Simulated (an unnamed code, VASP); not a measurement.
ZrO2: VASP beside the unnamed code

```
CELL_PARAMETERS angstrom
0.00000 2.58289 2.62106
2.58289 0.00000 2.62106
2.58289 2.58289 0.00000
ATOMIC_POSITIONS crystal
Zr 0.00000 0.00000 0.00000
O 0.25000 0.25000 0.25000
O 0.75000 0.75000 0.75000
```

Change from the starting cell: strain +0.015 along x and y, +0.030 along z, atoms carried along.

Alike in both runs: task single point; functional r2SCAN; k mesh 8 × 8 × 8; occupations gaussian, width 0.05 eV; no spin polarisation.

|  | VASP | unnamed code |
| --- | --- | --- |
| version | VASP 6.6.1 | unnamed code |
| potentials or method | VASP PAW PBE potentials, release 64 (Zr_sv, O), cutoff 660 eV | scalar-relativistic, plane waves, PAW |
| valence electrons in the cell | 24 | 24 |

|  | VASP | unnamed code | unnamed code less VASP |
| --- | --- | --- | --- |
| gap on the k mesh at the Fermi level (eV) | 3.57 | 3.58 | +0.010 |
| least direct gap on the mesh (eV) | 3.99 | 4.00 | +0.010 |
| pressure (GPa) | -13.5 | -13.5 | +0.04 |
| traceless stress, the component that is largest in VASP (GPa) | -4.18 | -4.18 | -0.004 |

VASP's potentials were made for PBE, not for r2SCAN. With one functional, cell and mesh, what is left measures potentials, basis and numerics.

Time and hardware:

- unnamed code: 5.3 s of wall time on 2 threads of an Intel Xeon at 2.5 GHz (Skylake/Cascade Lake), started by `dft run input.yaml --threads 2 --pin off --max-ram 5120MiB --backend cpu --events-out ev --progress --plain --runs-dir out`.

Each run was timed once on a shared host, so it is rough. A time includes anything else that the run computed. The unnamed code was a development build. These times show the scale of the cost.
